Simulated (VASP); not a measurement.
A run of VASP 6.6.1 is set up as follows.

The input INCAR:

```
SYSTEM = GaAs
PREC = Accurate ; ENCUT = 520
EDIFF = 1E-7 ; ISMEAR = -1
SIGMA = 0.02 ; LREAL = .FALSE.
LASPH = .TRUE. ; NELM = 100
ALGO = Normal ; ISIF = 2
LWAVE = .FALSE. ; LCHARG = .TRUE.
GGA = PE ; LELF = .TRUE.
LVHAR = .TRUE. ; NBANDS = 16
```

Contents of KPOINTS:

```
Automatic mesh
0
G
  8 8 8
  0 0 0
```

The input POSCAR:

```
GaAs
1.0
    0.0566617019      2.8330850941      2.8330850941
    2.8330850941      0.0566617019      2.8330850941
    2.8897467960      2.8897467960      0.0000000000
Ga As
1 1
Direct
    0.0026018225      0.0026018225     -0.0026018225
    0.2473981775      0.2473981775      0.2526018225
```

Potentials or basis: VASP PAW PBE potentials, release 64 (Ga_d, As).

Launch:

```console
$ cat potpaw_PBE.64/Ga_d/POTCAR potpaw_PBE.64/As/POTCAR > POTCAR
$ mpirun -np 1 vasp_std > vasp.out
```

(1) What does it give for the largest force?

(2) Estimate the band gap on the k mesh.

(3) Predict the pressure.

## Answers

(1) 0.031 eV/Å.

(2) 0.29 eV, direct.

(3) 3.0 GPa.

Caveat: the cell differs from its parent crystal (shear xy strain +4.0%).

The PBE single point behind this (2 atoms in its input) took 33 s of wall time on one MPI rank of Intel Xeon 6975P-C (Granite Rapids). The host was shared with other jobs, which can slow a run.
